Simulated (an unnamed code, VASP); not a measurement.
**HfO2: VASP beside the unnamed code**

POSCAR

```
HfO2
1.0
    3.2321279696      0.0000000000      0.0000000000
   -1.6160639848      2.6591496834      0.0000000000
    0.0000000000      0.0000000000     29.2760023432
Hf O
1 2
Direct
    0.0000000000      0.0000000000      0.3074190217
    0.3370739757      0.6741479515      0.3415196757
    0.6629260243      0.3258520485      0.2733183677
```

INCAR.step1

```
ALGO = Normal ; DIPOL = 0.5 0.5 0.307
EDIFF = 1E-5 ; ENCUT = 520
GGA = PE ; GGA_COMPAT = F
IDIPOL = 3 ; ISIF = 2
ISMEAR = 0 ; LASPH = T
LCHARG = F ; LDIPOL = T
LREAL = F ; LWAVE = T
NBANDS = 18 ; NELM = 120
NELMDL = -8 ; PREC = Accurate
SIGMA = 0.01
```

File INCAR.step2:

```
ALGO = Normal ; DIPOL = 0.5 0.5 0.307
EDIFF = 1E-6 ; ENCUT = 520
GGA = PE ; GGA_COMPAT = F
HFSCREEN = 0.2079 ; IDIPOL = 3
ISIF = 2 ; ISMEAR = 0
ISTART = 1 ; LASPH = T
LCHARG = F ; LDIPOL = T
LHFCALC = T ; LREAL = F
LWAVE = F ; NBANDS = 18
NELM = 120 ; PREC = Accurate
PRECFOCK = Normal ; SIGMA = 0.01
```

Contents of KPOINTS:

```
k-points
0
Gamma
  6 6 1
```

Input for the unnamed code:

```yaml
crystal:
  lattice:
    - [3.2321279696, 0.0, 0.0]
    - [-1.6160639848, 2.6591496834, 0.0]
    - [0.0, 0.0, 29.2760023432]
  atoms:
    - { symbol: Hf, position: [0.0, 0.0, 0.3074190217] }
    - { symbol: O, position: [0.3370739757, 0.6741479515, 0.3415196757] }
    - { symbol: O, position: [0.6629260243, 0.3258520485, 0.2733183677] }
  periodic: [true, true, false]
kpoints:
  mp_grid: { grid: [6, 6, 1] }
  band_path:
    path:
      - [0.0, 0.0, 0.0]
      - [0.5, 0.0, 0.0]
      - [0.3333333333, 0.3333333333, 0.0]
      - [0.3, 0.0, 0.0]
      - [0.119792, 0.192708, 0.0]
    npoints: 1
hamiltonian:
  xc: hse06
scf:
  occupations: { method: fixed }
  n_extra_bands: 4
output:
  forces: true
  stress: true
  eigenvalues: true
```

Change from the starting cell: uniaxial_y strain -5.0%.

Alike in both runs: task single point; functional HSE06; k mesh 6 × 6 × 1; no spin polarisation.

|  | VASP | unnamed code |
| --- | --- | --- |
| version | VASP 6.6.1 | unnamed code |
| potentials or method | VASP PAW PBE potentials, release 64 (Hf_pv, O) | plane waves, PAW |
| plane-wave cutoff (eV) | 520 | 420 |
| occupations | gaussian, width 0.01 eV | fixed |
| valence electrons in the cell | 22 | 38 |

The unnamed code gave:

| Quantity | Value |
| --- | --- |
| gap on the k mesh at the Fermi level (eV) | 6.47 |
| rms of the force components (eV/Å) | 0.052 |

Q: Which values does VASP return?

A: gap on the k mesh at the Fermi level (eV): 6.43; rms of the force components (eV/Å): 0.180.

Atom by atom the forces differ by 0.128 eV/Å (rms over components). One of these differences is far larger than is usual between the two programs; its cause wasn't traced. VASP's potentials hold 22 valence electrons a cell and the unnamed code's 38, so a difference there can come from the potentials and not from the codes. The unnamed code's warnings: stress exchange threshold loose, stress scf threshold loose.

Spin-orbit coupling is off throughout.

How long it took:

- unnamed code: 296 s of wall time on 4 threads of an AMD EPYC (Zen 3), started by `dft run input.yaml --threads 4 --pin off --max-ram 5529MiB --backend cpu --events-out ev --progress --plain --runs-dir out`.

Each run was timed once on a host shared with other jobs, which can slow it. A time includes anything else that the run computed. The unnamed code was a development build.
